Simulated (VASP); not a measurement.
System: H, in a box.

```
CELL_PARAMETERS angstrom
11.00000 0.00000 0.00000
0.00000 11.50000 0.00000
0.00000 0.00000 12.00000
ATOMIC_POSITIONS crystal
H 0.45455 0.47826 0.50000
```

Base run:

| Property | Result |
| --- | --- |
| Program | VASP 6.6.1 |
| Functional | PBE |
| Potentials or basis | VASP PAW PBE potentials, release 64 (H) |
| Cutoff | 400 eV |
| k mesh | 1 × 1 × 1 |
| Occupations | gaussian, width 0.01 eV |
| Spin | collinear spin |
| Starting moments | [1.0] μB |

Its results: gap between the frontier levels 7.38 eV; net moment 1.00 μB per cell; site moments H +0.38 μB.

Task: The run is repeated on the same cell with these changes: functional from PBE to LDA; potentials or basis from VASP PAW PBE potentials, release 64 (H) to VASP PAW LDA potentials, release 64 (H). What comes out?

Result: Gap between the frontier levels 4.92 eV; net moment 1.00 μB per cell; site moments H +0.36 μB.

Wall time of the runs: LDA single point, 42 s; PBE single point, 76 s. They ran on one MPI rank of AMD EPYC 9R45 (Zen 5). Launch command: `mpirun -np 1 vasp_gam > vasp.out`. The times give a sense of scale, and aren't a controlled comparison. The hosts were shared with other jobs, which can slow a run.
